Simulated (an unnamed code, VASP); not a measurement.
**One calculation of GaCu, two programs**

```
Ga Cu
1.0
     0.00000    2.54342    2.54342
     2.54342    0.00000    2.54342
     2.54342    2.54342    0.00000
Ga Cu
1 1
Cartesian
  2.5434 2.5434 2.5434
  0.0000 0.0000 0.0000
```

Alike in both runs: functional PBE; k mesh 6 × 6 × 6; occupations gaussian, width 0.1 eV; no spin polarisation.

The unnamed code relaxed the structure, and its values are those at the end. VASP's run is a single point on that final structure, the one shown.

|  | VASP | unnamed code |
| --- | --- | --- |
| version | VASP 6.6.1 | unnamed code |
| potentials or method | VASP PAW PBE potentials, release 64 (Ga_d, Cu) | scalar-relativistic, plane waves, PAW |
| plane-wave cutoff (eV) | 520 | 420 |
| valence electrons in the cell | 24 | 32 |

The unnamed code gave:

| Property | Result |
| --- | --- |
| gap on the k mesh at the Fermi level (eV) | none |
| pressure (GPa) | 0.2 |

Q: What did VASP give for the same quantities?

A: gap on the k mesh at the Fermi level (eV): none; pressure (GPa): 0.4.

A gap of «none» marks a metal or a gap that the smearing closes. VASP's potentials hold 24 valence electrons a cell and the unnamed code's 32, so a difference there can come from the potentials and not from the codes.

Run times:

|  | unnamed code | VASP |
| --- | --- | --- |
| wall time | 3.6 s | not given |
| run on | 1 thread | 1 core |
| processor | Arm Neoverse V1 | Intel Xeon Platinum 8488C (Sapphire Rapids) |
| launch command | `dft run input.yaml --threads 1 --pin off --max-ram 2048MiB --backend cpu --events-out ev --progress --plain --runs-dir out` | `mpirun -np 1 vasp_std > vasp.out` |

Each run was timed once on a host shared with other jobs, which can slow it. The unnamed code's time covers its whole relaxation, of 4 steps. The unnamed code was a development build. These times show the scale of the cost.
